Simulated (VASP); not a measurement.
Write the native input for VASP 6.6.1 that does the following.

```yaml
Task: single point
Functional: PBE
Potentials_or_basis: VASP PAW PBE potentials, release 64 (Ag, Rh_pv)
Cutoff: 520 eV
k_mesh: 6 × 6 × 6
Occupations: gaussian, width 0.1 eV
Spin: no spin polarisation
Dipole_correction: no
Further_INCAR_settings: ALGO = Normal; EDIFF = 1e-07; NBANDS = 44
```

The structure of AgRh4 lies in POSCAR:

```
AgRh4
1.0
   -2.6329190200      2.6329190200      2.6329190200
    2.6329190200     -2.6329190200      2.6329190200
    2.6329190200      2.6329190200     -2.6329190200
Ag Rh
1 4
Direct
    0.0000000000      0.0000000000      0.0000000000
    0.0000000000      0.0000000000      0.5000000000
    0.0000000000      0.5000000000      0.0000000000
    0.5000000000      0.0000000000      0.0000000000
    0.5000000000      0.5000000000      0.5000000000
```

The cell was generated, and may not be a known phase.

The input as run:

INCAR

```
PREC     = Accurate       # precision mode
ENCUT    = 520            # plane-wave cutoff, eV
EDIFF    = 1E-7           # SCF threshold, eV
ISMEAR   = 0              # smearing method
SIGMA    = 0.1            # smearing width, eV
LREAL    = F              # projectors in reciprocal space
LASPH    = T              # aspherical terms in the spheres
NELM     = 100            # most SCF steps
ALGO     = Normal         # electronic algorithm
ISIF     = 2              # what is computed and relaxed
LWAVE    = F              # write WAVECAR
LCHARG   = T              # write CHGCAR
GGA      = PE             # functional
LELF     = T              # ELF
LVHAR    = T            
NBANDS   = 44             # bands
```

KPOINTS

```
Automatic mesh
0
Gamma
  6 6 6
```

Potentials or basis: VASP PAW PBE potentials, release 64 (Ag, Rh_pv).

Run with:

```sh
$ cat potpaw_PBE.64/Ag/POTCAR potpaw_PBE.64/Rh_pv/POTCAR > POTCAR
$ mpirun -np 1 vasp_std > vasp.out
```

It gave:

```
Pressure               : 63.8 GPa
Band gap on the k mesh : zero (an odd number of electrons rules out a gap without spin polarisation)
```

Caveat: the cell stands under pressure.

Wall time 63 s on 1 thread of Intel(R) Xeon(R) Platinum 8259CL CPU @ 2.50GHz (Skylake/Cascade Lake), with other jobs on the host, peak memory 0.22 GiB.
